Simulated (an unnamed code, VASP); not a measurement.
This is a calculation of AlCl for the unnamed code.

input.yaml

```yaml
crystal:
  lattice:
    - [0.0, 2.84863476, 2.84863476]
    - [2.84863476, 0.0, 2.84863476]
    - [2.84863476, 2.84863476, 0.0]
  atoms:
    - { symbol: Al, position: [0.5, 0.5, 0.5] }
    - { symbol: Cl, position: [0.0, 0.0, 0.0] }
hamiltonian:
  xc: pbe
  pseudopotentials: { kind: paw }
kpoints:
  mp_grid: { grid: [8, 8, 8] }
scf:
  occupations: { method: gaussian, width: 0.011 }
output:
  forces: true
  stress: true
  eigenvalues: true
```

Potentials or basis: unnamed-code PAW.

Run with:

```console
$ dft run input.yaml --threads 2 --pin off --max-ram 5632MiB --backend cpu --events-out ev --progress --plain --runs-dir out
```

Problem. Set up the same calculation for VASP 6.6.1. Potentials there: VASP PAW PBE potentials, release 64 (Al, Cl).

Solution. As run (the cutoff follows the program's own potentials):

The input INCAR:

```
ALGO = Normal
EDIFF = 1E-6
ENCUT = 500
GGA = PE
GGA_COMPAT = F
ISIF = 2
ISMEAR = 0
LASPH = T
LCHARG = F
LREAL = F
LWAVE = F
NBANDS = 12
NELM = 120
PREC = Accurate
SIGMA = 0.011
```

KPOINTS

```
k-points
0
Gamma
  8 8 8
```

The input POSCAR:

```
AlCl
1.0
    0.0000000000      2.8486347600      2.8486347600
    2.8486347600      0.0000000000      2.8486347600
    2.8486347600      2.8486347600      0.0000000000
Al Cl
1 1
Direct
    0.5000000000      0.5000000000      0.5000000000
    0.0000000000      0.0000000000      0.0000000000
```

Potentials or basis: VASP PAW PBE potentials, release 64 (Al, Cl).

The run is started by

```sh
$ cat potpaw_PBE.64/Al/POTCAR potpaw_PBE.64/Cl/POTCAR > POTCAR
$ mpirun -np 1 vasp_std > vasp.out
```

Both were run:

|  | VASP | unnamed code | unnamed code less VASP |
| --- | --- | --- | --- |
| gap on the k mesh at the Fermi level (eV) | 0.53 | 0.53 | +0.006 |
| least direct gap on the mesh (eV) | 0.53 | 0.53 | +0.006 |
| pressure (GPa) | 5.7 | 5.7 | +0.02 |

How long it took:

- unnamed code: 0.75 s of wall time on 2 threads of an Arm Neoverse V1, started by `dft run input.yaml --threads 2 --pin off --max-ram 5632MiB --backend cpu --events-out ev --progress --plain --runs-dir out`.

Each time is that of a single run on a shared host, so it is rough. A run may also have computed things that aren't shown. The unnamed code was a development build.
